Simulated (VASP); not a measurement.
# SnBi2O5 (I-4m2) in VASP: single point with PBE

Aim: the single point of SnBi2O5 with PBE.

Everything below comes from runs of VASP 6.6.1. Logs are shortened: lines on timing, memory, paths and dates and some standing lists are left out, and cuts for length are marked.

**1. The cell of the first run**

Symmetry: I-4m2, No. 119, tetragonal system. The conventional cell has a = 3.787 Å, b = 3.787 Å, c = 17.106 Å, α = 90.00°, β = 90.00°, γ = 90.00°. Within 2.9 Å of Sn (site symmetry -4m2) lie 8 O at 2.17 to 2.43 Å. Bi (site symmetry 2mm) has 6 O at 2.22 to 2.49 Å within 2.9 Å. O (site symmetry -4m2) has 4 Bi at 2.48 Å and 2 O at 3.21 Å within 3.3 Å. Within 2.9 Å of O (site symmetry 2mm) lie 2 Bi at 2.22 Å and 2 Sn at 2.43 Å and 5 O at 2.59 to 2.72 Å. Within 2.9 Å of O (site symmetry 2mm) lie 2 Sn at 2.17 Å and 2 Bi at 2.49 Å and 5 O at 2.59 to 2.72 Å.

**2. Single point, PBE**

INCAR

```
SYSTEM = SnBi2O5
PREC = Accurate ; ENCUT = 520
EDIFF = 1E-7 ; ISMEAR = 0
SIGMA = 0.02 ; LREAL = .FALSE.
LASPH = .TRUE. ; NELM = 80
ALGO = Normal ; ISIF = 2
LWAVE = .FALSE. ; LCHARG = .FALSE.
GGA = PE ; NBANDS = 47
```

KPOINTS

```
Automatic mesh
0
G
  10 10 10
  0 0 0
```

POSCAR

```
SnBi2O5
1.0
   -1.8935012621      1.8935012621      8.5531103186
    1.8935012621     -1.8935012621      8.5531103186
    1.8935012621      1.8935012621     -8.5531103186
Sn Bi O
1 2 5
Direct
    0.0000000000      0.0000000000      0.0000000000
    0.3434290950      0.3434290950      0.0000000000
    0.6565709050      0.6565709050      0.0000000000
    0.2500000000      0.7500000000      0.5000000000
    0.9107795006      0.4107795006      0.5000000000
    0.4379220464      0.9379220464      0.5000000000
    0.5892204994      0.0892204994      0.5000000000
    0.0620779536      0.5620779536      0.5000000000
```

Potentials or basis: VASP PAW PBE potentials, release 64 (Sn_d, Bi_d, O).

On the command line:

```bash
$ cat potpaw_PBE.64/Sn_d/POTCAR potpaw_PBE.64/Bi_d/POTCAR potpaw_PBE.64/O/POTCAR > POTCAR
$ mpirun -np 1 vasp_std > vasp.out
```

OUTCAR:

```text
SYSTEM = SnBi2O5
   PREC = Accurate
   ENCUT = 520
   EDIFF = 1E-7
   ISMEAR = 0
   LREAL = .FALSE.
   LASPH = .TRUE.
   NELM = 80
   ISIF = 2
   GGA = PE

 ion  position               nearest neighbor table
   1  0.000  0.000  0.000-   8 2.17   6 2.17   8 2.17   6 2.17   7 2.43   5 2.43   5 2.43   7 2.43
                             2 3.79   3 3.79   2 3.79   3 3.79   2 3.79   3 3.79   3 3.79   2 3.79
   2  0.343  0.343  0.000-   5 2.22   5 2.22   4 2.48   4 2.48   6 2.49   6 2.49   1 3.79   1 3.79
                             1 3.79   1 3.79
   3  0.657  0.657  0.000-   7 2.22   7 2.22   4 2.48   4 2.48   8 2.49   8 2.49   1 3.79   1 3.79
                             1 3.79   1 3.79
   4  0.250  0.750  0.500-   2 2.48   3 2.48   2 2.48   3 2.48
   5  0.911  0.411  0.500-   2 2.22   2 2.22   1 2.43   1 2.43
   6  0.438  0.938  0.500-   1 2.17   1 2.17   2 2.49   2 2.49
   7  0.589  0.089  0.500-   3 2.22   3 2.22   1 2.43   1 2.43
   8  0.062  0.562  0.500-   1 2.17   1 2.17   3 2.49   3 2.49

  LATTYP: Found a body centered tetragonal cell.
 ALAT       =     3.7870025242
 C/A-ratio  =     4.5170872023

  Lattice vectors:

 A1 = (  -1.8935012621,   1.8935012621,   8.5531103186)
 A2 = (   1.8935012621,  -1.8935012621,   8.5531103186)
 A3 = (   1.8935012621,   1.8935012621,  -8.5531103186)

Analysis of symmetry for initial positions (statically):
=====================================================================
 Subroutine PRICEL returns:
 Original cell was already a primitive cell.

 Routine SETGRP: Setting up the symmetry group for a
 body centered tetragonal supercell.

 Subroutine GETGRP returns: Found  8 space group operations
 (whereof  8 operations were pure point group operations)
 out of a pool of 16 trial point group operations.

The static configuration has the point symmetry D_2d.

Analysis of symmetry for dynamics (positions and initial velocities):
=====================================================================
 Subroutine PRICEL returns:
 Original cell was already a primitive cell.

 Routine SETGRP: Setting up the symmetry group for a
 body centered tetragonal supercell.

 Subroutine GETGRP returns: Found  8 space group operations
 (whereof  8 operations were pure point group operations)
 out of a pool of 16 trial point group operations.

The dynamic configuration has the point symmetry D_2d.

 Subroutine INISYM returns: Found  8 space group operations
 (whereof  8 operations are pure point group operations),
 and found     1 'primitive' translations

----------------------------------------------------------------------------------------

                                     Primitive cell

  volume of cell :     122.6635

  direct lattice vectors                    reciprocal lattice vectors
    -1.893501262  1.893501262  8.553110319     0.000000000  0.264061086  0.058458266
     1.893501262 -1.893501262  8.553110319     0.264061086  0.000000000  0.058458266
     1.893501262  1.893501262 -8.553110319     0.264061086  0.264061086  0.000000000

  length of vectors
     8.962499104  8.962499104  8.962499104     0.270454481  0.270454481  0.373438769

  position of ions in fractional coordinates (direct lattice)
     0.000000000  0.000000000  0.000000000
     0.343429095  0.343429095  0.000000000
     0.656570905  0.656570905  0.000000000
     0.250000000  0.750000000  0.500000000
     0.910779501  0.410779501  0.500000000
     0.437922046  0.937922046  0.500000000
     0.589220499  0.089220499  0.500000000
     0.062077954  0.562077954  0.500000000

  ion indices of the primitive-cell ions
   primitive index   ion index
                 1           1
                 2           2
                 3           3
                 4           4
                 5           5
                 6           6
                 7           7
                 8           8

----------------------------------------------------------------------------------------

 KPOINTS: Automatic mesh

Automatic generation of k-mesh.
 Grid dimensions read from file:
 generate k-points for:   10   10   10

 Generating k-lattice:

  Cartesian coordinates                     Fractional coordinates (reciprocal lattice)
     0.000000000  0.026406109  0.005845827     0.100000000  0.000000000  0.000000000
     0.026406109  0.000000000  0.005845827     0.000000000  0.100000000  0.000000000
     0.026406109  0.026406109  0.000000000     0.000000000  0.000000000  0.100000000

  Length of vectors
     0.027045448  0.027045448  0.037343877

  Shift w.r.t. Gamma in fractional coordinates (k-lattice)
     0.000000000  0.000000000  0.000000000

 Subroutine IBZKPT returns following result:
 ===========================================

 Found    102 irreducible k-points:

 Following reciprocal coordinates:
            Coordinates               Weight
  0.000000  0.000000  0.000000      1.000000
  0.100000  0.000000  0.000000      8.000000
  0.200000  0.000000  0.000000      8.000000
  0.300000 -0.000000  0.000000      8.000000
  0.400000 -0.000000  0.000000      8.000000
  0.500000 -0.000000  0.000000      4.000000
[... 16 lines left out ...]
  0.300000  0.300000  0.000000      8.000000
  0.400000  0.300000  0.000000     16.000000
 [... further k-points ...]
   k-points           NKPTS =    102   k-points in BZ     NKDIM =    102   number of bands    NBANDS=     47
   number of dos      NEDOS =    301   number of ions     NIONS =      8
   total plane-waves  NPLWV = 343000
   dimension x,y,z NGX =    70 NGY =   70 NGZ =   70
   dimension x,y,z NGXF=   140 NGYF=  140 NGZF=  140
   ions per type =               1   2   5
   NGX,Y,Z   is equivalent  to a cutoff of  12.98, 12.98, 12.98 a.u.
   NGXF,Y,Z  is equivalent  to a cutoff of  25.97, 25.97, 25.97 a.u.
 SYSTEM =  SnBi2O5
   PREC   = accura    normal or accurate (medium, high low for compatibility)
   ISTART =      0    job   : 0-new  1-cont  2-samecut
   ICHARG =      2    charge: 1-file 2-atom 10-const
   ISPIN  =      1    spin polarized calculation?
   LNONCOLLINEAR =      F non collinear calculations
   LSORBIT =      F    spin-orbit coupling
   LASPH  =      T    aspherical Exc in radial PAW
   ENCUT  =  520.0 eV  38.22 Ry    6.18 a.u.  16.66 16.66 16.66*2*pi/ulx,y,z
   NELM   =     80;   NELMIN=  2; NELMDL= -5     # of ELM steps
   EDIFF  = 0.1E-06   stopping-criterion for ELM
   LREAL  =      F    real-space projection
   EDIFFG = 0.1E-05   stopping-criterion for IOM
   NSW    =      0    number of steps for IOM
   IBRION =     -1    ionic relax: 0-MD 1-quasi-New 2-CG
   NFREE  =      0    steps in history (QN), initial steepest desc. (CG)
   ISIF   =      2    stress and relaxation
   ISYM   =      2    0-nonsym 1-usesym 2-fastsym
   POTIM  = 0.5000    time-step for ionic-motion
   TEBEG  =    0.0;   TEEND  =   0.0 temperature during run
   PSTRESS=    0.0 pullay stress
   NELECT =      74.0000    total number of electrons
   NUPDOWN=      -1.0000    fix difference up-down
   EMIN   =  10.00;   EMAX   =-10.00  energy-range for DOS
   EFERMI =   0.00;   METHOD = LEGACY
   ISMEAR =     0;   SIGMA  =   0.02  broadening in eV -4-tet -1-fermi 0-gaus
   EFERMI_NEDOS =   21; number of points for ismear=-14 and -15
   IALGO  =     38    algorithm
   IMIX   =      4    mixing-type and parameters
     AMIX     =   0.40;   BMIX     =  1.00
     AMIX_MAG =   1.60;   BMIX_MAG =  1.00
  volume/ion in A,a.u.               =      15.33       103.47
  Fermi-wavevector in a.u.,A,eV,Ry     =   1.383291  2.614042 26.034678  1.913495
  Thomas-Fermi vector in A             =   2.507903
   LORBIT       =      0    0 simple, 1 ext, 2 COOP (PROOUT), +10 PAW based schemes
   GGA     = PE    functional components
   LHFCALC =     F    Hartree Fock is set to
   AEXX    =    0.0000 exact exchange contribution
   IVDW    =     0    specifies the selected vdW correction
   LEPSILON=     F    determine dielectric tensor
   LRPA    =     F    only Hartree local field effects (RPA)
 non-spin polarized calculation
 Gauss-broadening in eV      SIGMA  =   0.02
  energy-cutoff  :      520.00
  volume of cell :      122.66
 maximum number of plane-waves:      3324
 NGX is ok and might be reduce to    70

 number of electron      73.9999993 magnetization

 Free energy of the ion-electron system (eV)
  ---------------------------------------------------
  ext. energy  EPLUGINS =         0.00000000
  ---------------------------------------------------
  free energy    TOTEN  =       -45.96925647 eV

  energy without entropy =      -45.96925647  energy(sigma->0) =      -45.96925647

 E-fermi :   6.2883     XC(G=0): -10.4925

 val. band max:        6.1504477344   @ k =  -0.2000   0.2000   0.0000
 cond. band min:       6.9544335028   @ k =   0.0000   0.0000   0.0000
 fundamental gap:      0.8039857683
 Fermi energy:         6.2883417937

 k-point     1 :       0.0000    0.0000    0.0000
  band No.  band energies     occupation
      1     -16.3455      2.00000
      2     -16.3321      2.00000
      3     -16.1445      2.00000
      4     -16.1445      2.00000
      5     -16.1260      2.00000
      6     -16.1244      2.00000
[... 39 lines left out ...]
     46      14.1746      0.00000
     47      14.4775      0.00000

 k-point     2 :       0.1000    0.0000    0.0000
  band No.  band energies     occupation
      1     -16.3390      2.00000
      2     -16.3254      2.00000
      3     -16.1528      2.00000
      4     -16.1441      2.00000
      5     -16.1240      2.00000
      6     -16.1219      2.00000
[... 39 lines left out ...]
     46      14.2578      0.00000
     47      14.7572      0.00000

 k-point     3 :       0.2000    0.0000    0.0000
  band No.  band energies     occupation
      1     -16.3231      2.00000
      2     -16.3102      2.00000
      3     -16.1717      2.00000
      4     -16.1432      2.00000
      5     -16.1282      2.00000
      6     -16.1200      2.00000
[... 1039 lines left out ...]
     46      14.1680      0.00000
     47      14.3219      0.00000

 k-point    24 :       0.4000    0.3000    0.0000
  band No.  band energies     occupation
      1     -16.2980      2.00000
      2     -16.2813      2.00000
      3     -16.2051      2.00000
      4     -16.1454      2.00000
      5     -16.1451      2.00000
      6     -16.1413      2.00000
[... 39 lines left out ...]
     46      14.0532      0.00000
     47      14.2787      0.00000

 [... further k-points ...]

------------------------ aborting loop because EDIFF is reached ----------------------------------------

  FORCE on cell =-STRESS in cart. coord.  units (eV):
  Direction    XX          YY          ZZ          XY          YZ          ZX
  --------------------------------------------------------------------------------------
  -------------------------------------------------------------------------------------
  Total        0.1352099      0.1352099      0.0886268      0.0000000      0.0000000      0.0000000
  in kB        1.7660531      1.7660531      1.1576055      0.0000000      0.0000000      0.0000000
  external PRESSURE =       1.5632372 kB  Pullay stress =       0.0000000 kB

 VOLUME and BASIS-vectors are now :
 -----------------------------------------------------------------------------
  energy-cutoff  :      520.00
  volume of cell :      122.66
      direct lattice vectors                 reciprocal lattice vectors
    -1.893501262  1.893501262  8.553110319     0.000000000  0.264061086  0.058458266
     1.893501262 -1.893501262  8.553110319     0.264061086  0.000000000  0.058458266
     1.893501262  1.893501262 -8.553110319     0.264061086  0.264061086  0.000000000

 POSITION                                       TOTAL-FORCE (eV/Angst)
 -----------------------------------------------------------------------------------
      0.00000      0.00000      0.00000        -0.000000      0.000000     -0.000000
      0.00000      0.00000      5.87477        -0.000000      0.000000     -0.037134
      0.00000      0.00000     11.23145        -0.000000      0.000000      0.037134
      1.89350      0.00000      4.27656        -0.000000      0.000000      0.000000
      0.00000      1.89350      7.02688        -0.000000      0.000000      0.026512
      1.89350      0.00000      7.49119         0.000000     -0.000000     -0.025746
     -0.00000      1.89350      1.52623        -0.000000      0.000000     -0.026512
      1.89350      0.00000      1.06192         0.000000     -0.000000      0.025746
 -----------------------------------------------------------------------------------
    total drift:                               -0.000000      0.000000      0.000000

  FREE ENERGIE OF THE ION-ELECTRON SYSTEM (eV)
  ---------------------------------------------------
  free  energy   TOTEN  =       -45.9692564681 eV

  energy  without entropy=      -45.9692564681  energy(sigma->0) =      -45.96925647
```

It took 1.7 h on 1 thread of Intel Xeon 8259CL, shared host; peak memory 1 GiB.

What came out:

```yaml
Free_energy: -45.9693 eV
Pressure: 0.2 GPa
Largest_force: 0.037 eV/Å
Band_gap_on_the_k_mesh: 0.80 eV (least direct gap 1.13 eV)
```

Forces on the atoms (eV/Å):
```
Sn   0.000  0.000  0.000
Bi   0.000  0.000 -0.037
Bi   0.000  0.000  0.037
O    0.000  0.000  0.000
O    0.000  0.000  0.027
O    0.000  0.000 -0.026
O    0.000  0.000 -0.027
O    0.000  0.000  0.026
```

Caveat: spin-orbit coupling is left out, which moves the levels of the heavy elements.
